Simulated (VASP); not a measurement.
A run of VASP 6.6.1 is set up as follows.

Contents of INCAR:

```
SYSTEM = BF
  PREC = Accurate
  ENCUT = 600
  EDIFF = 1E-7
  ISMEAR = 0
  SIGMA = 0.2
  LREAL = .FALSE.
  LASPH = .TRUE.
  NELM = 120
  ALGO = Normal
  ISIF = 3
  LWAVE = .FALSE.
  LCHARG = .FALSE.
  GGA = PE
  IBRION = 2
  NSW = 36
  EDIFFG = -0.08
  GGA_COMPAT = .FALSE.
  NELMIN = 4
```

Contents of KPOINTS:

```
Automatic mesh
0
G
  8 8 8
  0 0 0
```

POSCAR

```
BF
1.0
   -1.8396735400      1.8396735400      1.7418031000
    1.8396735400     -1.8396735400      1.7418031000
    1.8396735400      1.8396735400     -1.7418031000
B F
1 1
Direct
    0.2500000000      0.7500000000      0.5000000000
    0.0000000000      0.0000000000      0.0000000000
```

Potentials or basis: VASP PAW PBE potentials, release 64 (B, F).

The run is started by

```sh
$ cat potpaw_PBE.64/B/POTCAR potpaw_PBE.64/F/POTCAR > POTCAR
$ mpirun -np 1 vasp_std > vasp.out
```

Predict the relaxed cell.

a = 3.318 Å, b = 3.318 Å, c = 3.318 Å, α = 107.08°, β = 107.08°, γ = 114.38°.

Estimate the space group after relaxing (to 0.1 Å).

I-4m2 (No. 119).

What does it give for the relaxed volume?

13.98 Å³/atom.

What does it give for the band gap on the k mesh?

0.83 eV.

Final structure:
```xyz
2
Lattice="-1.9716 1.9716 1.7978 1.9716 -1.9716 1.7978 1.9716 1.9716 -1.7978" Properties=species:S:1:pos:R:3 pbc="T T T"
B     1.9716    0.0000    0.8989
F     0.0000    0.0000    0.0000
```

Caveat: the volume moved by over 15 % at a fixed basis, so the end points are rough. A k mesh can miss the band edges.

Timing: the PBE cell relaxation behind this (2 atoms in its input) took 23 s on one MPI rank of Intel Xeon 8481C. The host was shared with other jobs.
